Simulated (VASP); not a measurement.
# K (Im-3m) in VASP: single point with PBE+D3(BJ)

Aim: the single point of K with PBE+D3(BJ).

All numbers are computed with VASP 6.6.1; they aren't measurements. Logs are shortened: lines on timing, memory, paths and dates and some standing lists are left out, and cuts for length are marked.

### Step 1. The cell of the first run

Symmetry: Im-3m, No. 229, cubic system. The conventional cell has a = 5.160 Å, b = 5.160 Å, c = 5.160 Å, α = 90.00°, β = 90.00°, γ = 90.00°. K (site symmetry m-3m) has 14 K at 4.47 to 5.16 Å within 5.9 Å.

### Step 2. Single point, PBE+D3(BJ)

The input, INCAR:

```
SYSTEM = K
PREC = Accurate
ENCUT = 500
EDIFF = 1E-6
ISMEAR = 0
SIGMA = 0.1
LREAL = .FALSE.
LASPH = .TRUE.
NELM = 120
ALGO = Normal
ISIF = 2
LWAVE = .FALSE.
LCHARG = .TRUE.
GGA = PE
IVDW = 12
LELF = .TRUE.
LVHAR = .TRUE.
NBANDS = 10
GGA_COMPAT = .FALSE.
```

The input, KPOINTS:

```
regular mesh
0
G
  12 12 12
  0 0 0
```

The input, POSCAR:

```
K
1.0
   -2.5798250631      2.5798250631      2.5798250631
    2.5798250631     -2.5798250631      2.5798250631
    2.5798250631      2.5798250631     -2.5798250631
K
1
Direct
    0.0000000000      0.0000000000      0.0000000000
```

Potentials or basis: VASP PAW PBE potentials, release 64 (K_sv).

Run with:

```
> cat potpaw_PBE.64/K_sv/POTCAR > POTCAR
> mpirun -np 1 vasp_std > vasp.out
```

OUTCAR:

```text
SYSTEM = K
   PREC = Accurate
   ENCUT = 500
   EDIFF = 1E-6
   ISMEAR = 0
   LREAL = .FALSE.
   LASPH = .TRUE.
   NELM = 120
   ISIF = 2
   GGA = PE
   IVDW = 12
 IVDW          = 12

 ion  position               nearest neighbor table
   1  0.000  0.000  0.000-

  LATTYP: Found a body centered cubic cell.
 ALAT       =     5.1596501262

  Lattice vectors:

 A1 = (  -2.5798250631,   2.5798250631,   2.5798250631)
 A2 = (   2.5798250631,  -2.5798250631,   2.5798250631)
 A3 = (   2.5798250631,   2.5798250631,  -2.5798250631)

Analysis of symmetry for initial positions (statically):
=====================================================================
 Subroutine PRICEL returns:
 Original cell was already a primitive cell.

 Routine SETGRP: Setting up the symmetry group for a
 body centered cubic supercell.

 Subroutine GETGRP returns: Found 48 space group operations
 (whereof 48 operations were pure point group operations)
 out of a pool of 48 trial point group operations.

The static configuration has the point symmetry O_h .

Analysis of symmetry for dynamics (positions and initial velocities):
=====================================================================
 Subroutine PRICEL returns:
 Original cell was already a primitive cell.

 Routine SETGRP: Setting up the symmetry group for a
 body centered cubic supercell.

 Subroutine GETGRP returns: Found 48 space group operations
 (whereof 48 operations were pure point group operations)
 out of a pool of 48 trial point group operations.

The dynamic configuration has the point symmetry O_h .

 Subroutine INISYM returns: Found 48 space group operations
 (whereof 48 operations are pure point group operations),
 and found     1 'primitive' translations

----------------------------------------------------------------------------------------

                                     Primitive cell

  volume of cell :      68.6801

  direct lattice vectors                    reciprocal lattice vectors
    -2.579825063  2.579825063  2.579825063     0.000000000  0.193811591  0.193811591
     2.579825063 -2.579825063  2.579825063     0.193811591  0.000000000  0.193811591
     2.579825063  2.579825063 -2.579825063     0.193811591  0.193811591  0.000000000

  length of vectors
     4.468388084  4.468388084  4.468388084     0.274090981  0.274090981  0.274090981

  position of ions in fractional coordinates (direct lattice)
     0.000000000  0.000000000  0.000000000
[... 81 lines left out ...]
   NFREE  =      0    steps in history (QN), initial steepest desc. (CG)
   ISIF   =      2    stress and relaxation
   ISYM   =      2    0-nonsym 1-usesym 2-fastsym
   POTIM  = 0.5000    time-step for ionic-motion
   TEBEG  =    0.0;   TEEND  =   0.0 temperature during run
   PSTRESS=    0.0 pullay stress
   NELECT =       9.0000    total number of electrons
   NUPDOWN=      -1.0000    fix difference up-down
   EMIN   =  10.00;   EMAX   =-10.00  energy-range for DOS
   EFERMI =   0.00;   METHOD = LEGACY
   ISMEAR =     0;   SIGMA  =   0.10  broadening in eV -4-tet -1-fermi 0-gaus
   EFERMI_NEDOS =   21; number of points for ismear=-14 and -15
   IALGO  =     38    algorithm
   IMIX   =      4    mixing-type and parameters
     AMIX     =   0.40;   BMIX     =  1.00
     AMIX_MAG =   1.60;   BMIX_MAG =  1.00
  volume/ion in A,a.u.               =      68.68       463.48
  Fermi-wavevector in a.u.,A,eV,Ry     =   0.831532  1.571367  9.407677  0.691445
  Thomas-Fermi vector in A             =   1.944434
   LORBIT       =      0    0 simple, 1 ext, 2 COOP (PROOUT), +10 PAW based schemes
   GGA     = PE    functional components
   LHFCALC =     F    Hartree Fock is set to
   AEXX    =    0.0000 exact exchange contribution
   IVDW    =    12    specifies the selected vdW correction
   LEPSILON=     F    determine dielectric tensor
   LRPA    =     F    only Hartree local field effects (RPA)
 non-spin polarized calculation
 Gauss-broadening in eV      SIGMA  =   0.10
  energy-cutoff  :      500.00
  volume of cell :       68.68
 maximum number of plane-waves:      1762
 NGX is ok and might be reduce to    36

 number of electron       8.9999998 magnetization

 Free energy of the ion-electron system (eV)
  ---------------------------------------------------
  ext. energy  EPLUGINS =         0.00000000
  ---------------------------------------------------
  free energy    TOTEN  =        -1.04375602 eV

  energy without entropy =       -1.03894826  energy(sigma->0) =       -1.04135214

 E-fermi :   0.0244     XC(G=0):  -5.8190

 val. band max:        0.0040925287   @ k =   0.2500   0.2500   0.0000
 cond. band min:       0.0710041557   @ k =   0.3333   0.1667  -0.0000
 fundamental gap:      0.0669116270
 Fermi energy:         0.0243660104

 k-point     1 :       0.0000    0.0000    0.0000
  band No.  band energies     occupation
      1     -32.0574      2.00000
      2     -15.5012      2.00000
      3     -15.5012      2.00000
      4     -15.5012      2.00000
      5      -2.2188      2.00000
      6       4.3968      0.00000
      7       4.3968      0.00000
      8       4.3968      0.00000
      9       5.3493      0.00000
     10       5.3493      0.00000
[... 287 lines left out ...]
 k-point    24 :       0.4167    0.0833    0.0833
  band No.  band energies     occupation
      1     -32.0516      2.00000
      2     -15.5812      2.00000
      3     -15.5332      2.00000
      4     -15.5067      2.00000
      5       0.6621      0.00000
      6       0.8443      0.00000
      7       2.8360      0.00000
      8       4.8489      0.00000
      9       5.9186      0.00000
     10       5.9499      0.00000

 [... further k-points ...]

------------------------ aborting loop because EDIFF is reached ----------------------------------------

 Edisp (eV)   -0.12165

 E8    (eV) :    -0.0655

  FORCE on cell =-STRESS in cart. coord.  units (eV):
  Direction    XX          YY          ZZ          XY          YZ          ZX
  --------------------------------------------------------------------------------------
  -------------------------------------------------------------------------------------
  Total      -0.00118    -0.00118    -0.00118     0.00000     0.00000    -0.00000
  in kB      -0.02743    -0.02743    -0.02743     0.00000     0.00000    -0.00000
  external pressure =       -0.03 kB  Pullay stress =        0.00 kB

 VOLUME and BASIS-vectors are now :
 -----------------------------------------------------------------------------
  energy-cutoff  :      500.00
  volume of cell :       68.68
      direct lattice vectors                 reciprocal lattice vectors
    -2.579825063  2.579825063  2.579825063     0.000000000  0.193811591  0.193811591
     2.579825063 -2.579825063  2.579825063     0.193811591  0.000000000  0.193811591
     2.579825063  2.579825063 -2.579825063     0.193811591  0.193811591  0.000000000

 POSITION                                       TOTAL-FORCE (eV/Angst)
 -----------------------------------------------------------------------------------
      0.00000      0.00000      0.00000        -0.000000      0.000000     -0.000000
 -----------------------------------------------------------------------------------
    total drift:                               -0.000000      0.000000      0.000000

  FREE ENERGIE OF THE ION-ELECTRON SYSTEM (eV)
  ---------------------------------------------------
  free  energy   TOTEN  =        -1.1654075759 eV

  energy  without entropy=       -1.1605998172  energy(sigma->0) =       -1.16300370
```

Wall time 34 s (1 thread of Intel Xeon 8481C, shared host); peak memory 0.22 GiB.

Results:

- Free energy: -1.1654 eV
- Pressure: 0.0 GPa
- Band gap on the k mesh: zero (an odd number of electrons rules out a gap without spin polarisation)
- Dispersion energy per atom: -0.122 eV

Levels at points of the mesh, in eV from the Fermi level:
| k point | band 1 | band 2 | band 3 | band 4 | band 5 | band 6 | band 7 | band 8 | band 9 |
| --- | --- | --- | --- | --- | --- | --- | --- | --- | --- |
| (0.00, 0.00, 0.00) | -32.08 | -15.53 | -15.53 | -15.53 | -2.24 | 4.37 | 4.37 | 4.37 | 5.32 |
| (0.50, 0.00, 0.00) | -32.08 | -15.61 | -15.55 | -15.53 | 0.45 | 0.74 | 3.20 | 5.02 | 5.87 |
| (0.50, 0.50, 0.50) | -32.07 | -15.59 | -15.59 | -15.59 | 1.65 | 1.65 | 3.68 | 3.68 | 3.68 |

The gap in the log of VASP goes by the Fermi energy; the results here count the filled bands.